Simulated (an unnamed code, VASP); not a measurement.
**One calculation of Cd3Te2S, two programs**

Contents of INCAR:

```
PREC = Accurate
ENCUT = 600
EDIFF = 1E-7
ISMEAR = 0
SIGMA = 0.1
LREAL = F
LASPH = T
NELM = 100
ALGO = Normal
ISIF = 3
LWAVE = F
LCHARG = F
GGA = PE
IBRION = 2
NSW = 90
EDIFFG = -0.04
```

Contents of KPOINTS:

```
regular mesh
0
Gamma
  4 4 4
```

File POSCAR:

```
Cd3Te2S
1.0
    4.4024840700      0.0000000000      0.0000000000
    0.0000000000      4.4024840700      0.0000000000
    0.0000000000      0.0000000000      7.3232504600
Cd Te S
3 2 1
Direct
    0.0000000000      0.0000000000      0.0000000000
    0.5000000000      0.0000000000      0.6756250300
    0.0000000000      0.5000000000      0.3243749700
    0.5000000000      0.0000000000      0.2671410100
    0.0000000000      0.5000000000      0.7328589900
    0.5000000000      0.5000000000      0.0000000000
```

Input for the unnamed code:

```yaml
crystal:
  lattice:
    - [4.40248407, 0.0, 0.0]
    - [0.0, 4.40248407, 0.0]
    - [0.0, 0.0, 7.32325046]
  atoms:
    - { symbol: Cd, position: [0.0, 0.0, 0.0] }
    - { symbol: Cd, position: [0.5, 0.0, 0.67562503] }
    - { symbol: Cd, position: [0.0, 0.5, 0.32437497] }
    - { symbol: Te, position: [0.5, 0.0, 0.26714101] }
    - { symbol: Te, position: [0.0, 0.5, 0.73285899] }
    - { symbol: S, position: [0.5, 0.5, 0.0] }
basis:
  ecutwfc: 420
kpoints:
  mp_grid: { grid: [4, 4, 4] }
hamiltonian:
  xc: pbe
scf:
  occupations: { method: gaussian, width: 0.1 }
  lower_state_search: "off"
output:
  forces: true
  stress: true
  eigenvalues: true
relax:
  adjacent_minimum: "off"
  f_tol: 0.04
  max_steps: 70
  cell: { stress_tol: 0.4 }
```

Change from the starting cell: species swapped into the Mn3CoAs2 type (P-4m2, No. 115).

Alike in both runs: task relaxation of cell and atoms; functional PBE; k mesh 4 × 4 × 4; occupations gaussian, width 0.1 eV; no spin polarisation.

|  | VASP | unnamed code |
| --- | --- | --- |
| version | VASP 6.6.1 | unnamed code |
| potentials or method | VASP PAW PBE potentials, release 64 (Cd, Te, S), cutoff 600 eV | scalar-relativistic, plane waves, PAW |
| valence electrons in the cell | 54 | 98 |

The unnamed code gave:

```
gap on the k mesh at the Fermi level, each at its own relaxed structure (eV) : none
relaxed volume (Å³/atom)                                                     : 29.39
relaxed length of the cell vector where the two differ most in proportion (Å)              : 11.237
```

Question: Which values does VASP return?

Answer: gap on the k mesh at the Fermi level, each at its own relaxed structure (eV): none; relaxed volume (Å³/atom): 28.78; relaxed length of the cell vector where the two differ most in proportion (Å): 10.968.

A gap of «none» marks a metal or a gap that the smearing closes. VASP's potentials hold 54 valence electrons a cell and the unnamed code's 98, so a difference there can come from the potentials and not from the codes.

Neither program's run includes spin-orbit coupling. Noted on VASP's run: the volume moved by over 15 %.

Time and hardware:

- unnamed code: 150 s of wall time on 1 thread of an Intel Xeon 6975P-C (Granite Rapids), started by `dft run input.yaml --threads 1 --pin off --max-ram 2560MiB --backend cpu --events-out ev --progress --plain --runs-dir out`.

Each run was timed once on a shared host, so it is rough. The unnamed code's time covers its whole relaxation, of 23 steps. The unnamed code was a development build.
